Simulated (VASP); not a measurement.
# AlC in VASP: single point with PBE

Aim: the single point of AlC with PBE.

Program: VASP 6.6.1. These are calculated values, not measurements. Logs are shortened: lines on timing, memory, paths and dates and some standing lists are left out, and cuts for length are marked.

### Step 1. The cell of the first run

The typed cell holds 4 atoms: a = 3.496 Å, b = 3.496 Å, c = 4.380 Å, α = 90.00°, β = 90.00°, γ = 120.00°.

The cell was generated, and may not be a known phase.

### Step 2. Single point, PBE

The input, INCAR:

```
SYSTEM = AlC
PREC     = Accurate       ! precision mode
ENCUT    = 600            ! plane-wave cutoff, eV
EDIFF    = 1E-6           ! SCF threshold, eV
ISMEAR   = 0              ! smearing method
SIGMA    = 0.2            ! smearing width, eV
LREAL    = .FALSE.        ! projectors in reciprocal space
LASPH    = .TRUE.         ! aspherical terms in the spheres
NELM     = 120            ! most SCF steps
ALGO     = Normal         ! electronic algorithm
ISIF     = 2              ! what is computed and relaxed
LWAVE    = .FALSE.        ! write WAVECAR
LCHARG   = .TRUE.         ! write CHGCAR
GGA      = PE             ! functional
LELF     = .TRUE.         ! ELF
LVHAR    = .TRUE.       
NBANDS   = 15             ! bands
GGA_COMPAT= .FALSE.
```

The input, KPOINTS:

```
regular mesh
0
G
  6 6 4
  0 0 0
```

The input, POSCAR:

```
AlC
1.0
    3.4955232261      0.0000000000      0.0000000000
   -1.7477616131      3.0272119133      0.0000000000
    0.0000000000      0.0000000000      4.3798573193
Al C
2 2
Direct
    0.3333333333      0.6666666667     -0.0575127884
    0.6666666667      0.3333333333      0.4424872116
    0.3333333333      0.6666666667      0.4425127784
    0.6666666667      0.3333333333      0.9425127784
```

Potentials or basis: VASP PAW PBE potentials, release 64 (Al, C).

On the command line:

```sh
$ cat potpaw_PBE.64/Al/POTCAR potpaw_PBE.64/C/POTCAR > POTCAR
$ mpirun -np 1 vasp_std > vasp.out
```

OUTCAR:

```text
SYSTEM = AlC
   PREC = Accurate
   ENCUT = 600
   EDIFF = 1E-6
   ISMEAR = 0
   LREAL = .FALSE.
   LASPH = .TRUE.
   NELM = 120
   ISIF = 2
   GGA = PE

 ion  position               nearest neighbor table
   1  0.333  0.667  0.942-   4 2.02   4 2.02   4 2.02   3 2.19   3 2.19   2 2.98   2 2.98   2 2.98
                             2 2.98   2 2.98   2 2.98
   2  0.667  0.333  0.442-   3 2.02   3 2.02   3 2.02   4 2.19   4 2.19   1 2.98   1 2.98   1 2.98
                             1 2.98   1 2.98   1 2.98
   3  0.333  0.667  0.443-   2 2.02   2 2.02   2 2.02   1 2.19   1 2.19
   4  0.667  0.333  0.943-   1 2.02   1 2.02   1 2.02   2 2.19   2 2.19

  LATTYP: Found a hexagonal cell.
 ALAT       =     3.4955232261
 C/A-ratio  =     1.2529904784

  Lattice vectors:

 A1 = (   3.4955232261,   0.0000000000,   0.0000000000)
 A2 = (  -1.7477616131,   3.0272119133,   0.0000000000)
 A3 = (   0.0000000000,   0.0000000000,   4.3798573193)

Analysis of symmetry for initial positions (statically):
=====================================================================
 Subroutine PRICEL returns:
 Original cell was already a primitive cell.

 Routine SETGRP: Setting up the symmetry group for a
 hexagonal supercell.

 Subroutine GETGRP returns: Found 12 space group operations
 (whereof  6 operations were pure point group operations)
 out of a pool of 24 trial point group operations.

The static configuration has the point symmetry C_3v.
 The point group associated with its full space group is C_6v.

Analysis of symmetry for dynamics (positions and initial velocities):
=====================================================================
 Subroutine PRICEL returns:
 Original cell was already a primitive cell.

 Routine SETGRP: Setting up the symmetry group for a
 hexagonal supercell.

 Subroutine GETGRP returns: Found 12 space group operations
 (whereof  6 operations were pure point group operations)
 out of a pool of 24 trial point group operations.

The dynamic configuration has the point symmetry C_3v.
 The point group associated with its full space group is C_6v.

 Subroutine INISYM returns: Found 12 space group operations
 (whereof  6 operations are pure point group operations),
 and found     1 'primitive' translations

----------------------------------------------------------------------------------------

                                     Primitive cell

  volume of cell :      46.3463

  direct lattice vectors                    reciprocal lattice vectors
     3.495523226  0.000000000  0.000000000     0.286080205  0.165168483  0.000000000
    -1.747761613  3.027211913  0.000000000     0.000000000  0.330336966  0.000000000
     0.000000000  0.000000000  4.379857319     0.000000000  0.000000000  0.228317940

  length of vectors
     3.495523226  3.495523226  4.379857319     0.330336966  0.330336966  0.228317940

  position of ions in fractional coordinates (direct lattice)
     0.333333333  0.666666667  0.942487212
     0.666666667  0.333333333  0.442487212
     0.333333333  0.666666667  0.442512778
     0.666666667  0.333333333  0.942512778

  ion indices of the primitive-cell ions
   primitive index   ion index
                 1           1
                 2           2
                 3           3
                 4           4

----------------------------------------------------------------------------------------

 KPOINTS: regular mesh

Automatic generation of k-mesh.
 Grid dimensions read from file:
 generate k-points for:    6    6    4

 Generating k-lattice:

  Cartesian coordinates                     Fractional coordinates (reciprocal lattice)
     0.047680034  0.027528081  0.000000000     0.166666667  0.000000000  0.000000000
     0.000000000  0.055056161  0.000000000     0.000000000  0.166666667  0.000000000
     0.000000000  0.000000000  0.057079485     0.000000000  0.000000000  0.250000000

  Length of vectors
     0.055056161  0.055056161  0.057079485

  Shift w.r.t. Gamma in fractional coordinates (k-lattice)
     0.000000000  0.000000000  0.000000000

 Subroutine IBZKPT returns following result:
 ===========================================

 Found     21 irreducible k-points:

 Following reciprocal coordinates:
            Coordinates               Weight
  0.000000  0.000000  0.000000      1.000000
  0.166667 -0.000000  0.000000      6.000000
  0.333333 -0.000000  0.000000      6.000000
  0.500000  0.000000  0.000000      3.000000
  0.166667  0.166667  0.000000      6.000000
  0.333333  0.166667  0.000000     12.000000
[... 13 lines left out ...]
  0.333333  0.166667  0.500000     12.000000
  0.333333  0.333333  0.500000      2.000000
   k-points           NKPTS =     21   k-points in BZ     NKDIM =     21   number of bands    NBANDS=     15
   number of dos      NEDOS =    301   number of ions     NIONS =      4
   total plane-waves  NPLWV =  28224
   dimension x,y,z NGX =    28 NGY =   28 NGZ =   36
   dimension x,y,z NGXF=    56 NGYF=   56 NGZF=   72
   ions per type =               2   2
   NGX,Y,Z   is equivalent  to a cutoff of  13.32, 13.32, 13.66 a.u.
   NGXF,Y,Z  is equivalent  to a cutoff of  26.63, 26.63, 27.33 a.u.
 SYSTEM =  AlC
   PREC   = accura    normal or accurate (medium, high low for compatibility)
   ISTART =      0    job   : 0-new  1-cont  2-samecut
   ICHARG =      2    charge: 1-file 2-atom 10-const
   ISPIN  =      1    spin polarized calculation?
   LNONCOLLINEAR =      F non collinear calculations
   LSORBIT =      F    spin-orbit coupling
   LASPH  =      T    aspherical Exc in radial PAW
   ENCUT  =  600.0 eV  44.10 Ry    6.64 a.u.   6.98  6.98  8.75*2*pi/ulx,y,z
   NELM   =    120;   NELMIN=  2; NELMDL= -5     # of ELM steps
   EDIFF  = 0.1E-05   stopping-criterion for ELM
   LREAL  =      F    real-space projection
   EDIFFG = 0.1E-04   stopping-criterion for IOM
   NSW    =      0    number of steps for IOM
   IBRION =     -1    ionic relax: 0-MD 1-quasi-New 2-CG
   NFREE  =      0    steps in history (QN), initial steepest desc. (CG)
   ISIF   =      2    stress and relaxation
   ISYM   =      2    0-nonsym 1-usesym 2-fastsym
   POTIM  = 0.5000    time-step for ionic-motion
   TEBEG  =    0.0;   TEEND  =   0.0 temperature during run
   PSTRESS=    0.0 pullay stress
   NELECT =      14.0000    total number of electrons
   NUPDOWN=      -1.0000    fix difference up-down
   EMIN   =  10.00;   EMAX   =-10.00  energy-range for DOS
   EFERMI =   0.00;   METHOD = LEGACY
   ISMEAR =     0;   SIGMA  =   0.20  broadening in eV -4-tet -1-fermi 0-gaus
   EFERMI_NEDOS =   21; number of points for ismear=-14 and -15
   IALGO  =     38    algorithm
   IMIX   =      4    mixing-type and parameters
     AMIX     =   0.40;   BMIX     =  1.00
     AMIX_MAG =   1.60;   BMIX_MAG =  1.00
  volume/ion in A,a.u.               =      11.59        78.19
  Fermi-wavevector in a.u.,A,eV,Ry     =   1.098447  2.075764 16.416602  1.206586
  Thomas-Fermi vector in A             =   2.234825
   LORBIT       =      0    0 simple, 1 ext, 2 COOP (PROOUT), +10 PAW based schemes
   GGA     = PE    functional components
   LHFCALC =     F    Hartree Fock is set to
   AEXX    =    0.0000 exact exchange contribution
   IVDW    =     0    specifies the selected vdW correction
   LEPSILON=     F    determine dielectric tensor
   LRPA    =     F    only Hartree local field effects (RPA)
 non-spin polarized calculation
 Gauss-broadening in eV      SIGMA  =   0.20
  energy-cutoff  :      600.00
  volume of cell :       46.35
 maximum number of plane-waves:      1572
 NGX is ok and might be reduce to    28

 number of electron      14.0000000 magnetization

 Free energy of the ion-electron system (eV)
  ---------------------------------------------------
  ext. energy  EPLUGINS =         0.00000000
  ---------------------------------------------------
  free energy    TOTEN  =       -24.02969507 eV

  energy without entropy =      -23.98720680  energy(sigma->0) =      -24.00845093

 E-fermi :   6.3420     XC(G=0): -10.6181

 val. band max:        6.3028151134   @ k =   0.1667   0.1667   0.0000
 cond. band min:       6.3432246105   @ k =   0.1667   0.1667   0.0000
 fundamental gap:      0.0404094971
 Fermi energy:         6.3420203047

 k-point     1 :       0.0000    0.0000    0.0000
  band No.  band energies     occupation
      1      -7.0641      2.00000
      2      -2.3460      2.00000
      3       0.7047      2.00000
      4       4.5363      2.00000
      5       4.5363      2.00000
      6       6.5530      0.13568
      7       6.5530      0.13568
      8       8.0140      0.00000
      9      10.1389      0.00000
     10      12.1867      0.00000
     11      13.7296      0.00000
     12      13.7296      0.00000
     13      16.7311      0.00000
     14      16.7311      0.00000
     15      17.2551      0.00000

 k-point     2 :       0.1667   -0.0000    0.0000
  band No.  band energies     occupation
      1      -6.7265      2.00000
      2      -2.3253      2.00000
      3       1.0304      2.00000
      4       3.3355      2.00000
      5       4.0905      2.00000
      6       5.7222      1.99999
      7       6.6782      0.01746
      8       7.3576      0.00000
      9      11.0763      0.00000
     10      12.5314      0.00000
     11      13.9189      0.00000
     12      14.5271      0.00000
     13      16.1696      0.00000
     14      16.3391      0.00000
     15      16.3502      0.00000

 k-point     3 :       0.3333   -0.0000    0.0000
  band No.  band energies     occupation
      1      -5.7876      2.00000
      2      -2.6693      2.00000
      3       1.9266      2.00000
      4       1.9386      2.00000
      5       3.4539      2.00000
      6       4.3482      2.00000
      7       5.8337      1.99967
      8       6.6763      0.01811
      9      10.2890      0.00000
     10      14.3259      0.00000
     11      14.5164      0.00000
     12      14.7916      0.00000
     13      15.2802      0.00000
     14      16.8668      0.00000
     15      16.9835      0.00000

 k-point     4 :       0.5000    0.0000    0.0000
  band No.  band energies     occupation
      1      -4.8786      2.00000
      2      -3.4318      2.00000
      3       1.6688      2.00000
      4       2.8006      2.00000
      5       3.2006      2.00000
      6       3.6404      2.00000
      7       4.6811      2.00000
      8       6.6230      0.04693
      9       9.7360      0.00000
     10      13.9316      0.00000
     11      14.2505      0.00000
     12      14.8894      0.00000
     13      16.4519      0.00000
     14      17.6104      0.00000
     15      19.5480      0.00000
[... 253 lines left out ...]
 k-point    19 :       0.1667    0.1667    0.5000
  band No.  band energies     occupation
      1      -4.6436      2.00000
      2      -4.6436      2.00000
      3       1.9472      2.00000
      4       1.9472      2.00000
      5       4.3254      2.00000
      6       4.3254      2.00000
      7       6.5791      0.09371
      8       6.5791      0.09371
      9      12.6042      0.00000
     10      12.6042      0.00000
     11      14.5454      0.00000
     12      14.5454      0.00000
     13      16.0493      0.00000
     14      16.0493      0.00000
     15      17.6791      0.00000

 k-point    20 :       0.3333    0.1667    0.5000
  band No.  band energies     occupation
      1      -3.8790      2.00000
      2      -3.8790      2.00000
      3       0.6194      2.00000
      4       0.6194      2.00000
      5       3.5003      2.00000
      6       3.5003      2.00000
      7       6.9541      0.00002
      8       6.9541      0.00002
      9      12.8239      0.00000
     10      12.8239      0.00000
     11      15.1570      0.00000
     12      15.1570      0.00000
     13      16.6605      0.00000
     14      16.6605      0.00000
     15      18.5271      0.00000

 k-point    21 :       0.3333    0.3333    0.5000
  band No.  band energies     occupation
      1      -3.5650      2.00000
      2      -3.5650      2.00000
      3       0.5007      2.00000
      4       0.5007      2.00000
      5       2.5692      2.00000
      6       2.5692      2.00000
      7       7.3389      0.00000
      8       7.3389      0.00000
      9      14.0670      0.00000
     10      14.0670      0.00000
     11      14.7538      0.00000
     12      14.7538      0.00000
     13      17.5413      0.00000
     14      17.6010      0.00000
     15      17.6013      0.00000

------------------------ aborting loop because EDIFF is reached ----------------------------------------

  FORCE on cell =-STRESS in cart. coord.  units (eV):
  Direction    XX          YY          ZZ          XY          YZ          ZX
  --------------------------------------------------------------------------------------
  -------------------------------------------------------------------------------------
  Total       -0.1732724     -0.1732724     -0.0553639      0.0000000      0.0000000      0.0000000
  in kB       -5.9899745     -5.9899745     -1.9139144      0.0000000      0.0000000      0.0000000
  external PRESSURE =      -4.6312878 kB  Pullay stress =       0.0000000 kB

 VOLUME and BASIS-vectors are now :
 -----------------------------------------------------------------------------
  energy-cutoff  :      600.00
  volume of cell :       46.35
      direct lattice vectors                 reciprocal lattice vectors
     3.495523226  0.000000000  0.000000000     0.286080205  0.165168483  0.000000000
    -1.747761613  3.027211913  0.000000000     0.000000000  0.330336966  0.000000000
     0.000000000  0.000000000  4.379857319     0.000000000  0.000000000  0.228317940

 POSITION                                       TOTAL-FORCE (eV/Angst)
 -----------------------------------------------------------------------------------
     -0.00000      2.01814      4.12796         0.000000      0.000000      0.000496
      1.74776      1.00907      1.93803        -0.000000      0.000000      0.000496
     -0.00000      2.01814      1.93814         0.000000     -0.000000     -0.000496
      1.74776      1.00907      4.12807        -0.000000      0.000000     -0.000496
 -----------------------------------------------------------------------------------
    total drift:                               -0.000000      0.000000      0.000003

  FREE ENERGIE OF THE ION-ELECTRON SYSTEM (eV)
  ---------------------------------------------------
  free  energy   TOTEN  =       -24.0296950722 eV

  energy  without entropy=      -23.9872067958  energy(sigma->0) =      -24.00845093
```

It took 16 s on 1 thread of Intel Xeon 8481C, shared host; peak memory 0.17 GiB.

Results:

| Item | Value |
| --- | --- |
| Free energy | -24.0297 eV |
| Pressure | -0.5 GPa |
| Band gap on the k mesh | zero (bands 7 and 8 overlap by 1.94 eV) |

The gap in the log of VASP goes by the Fermi energy; the results here count the filled bands.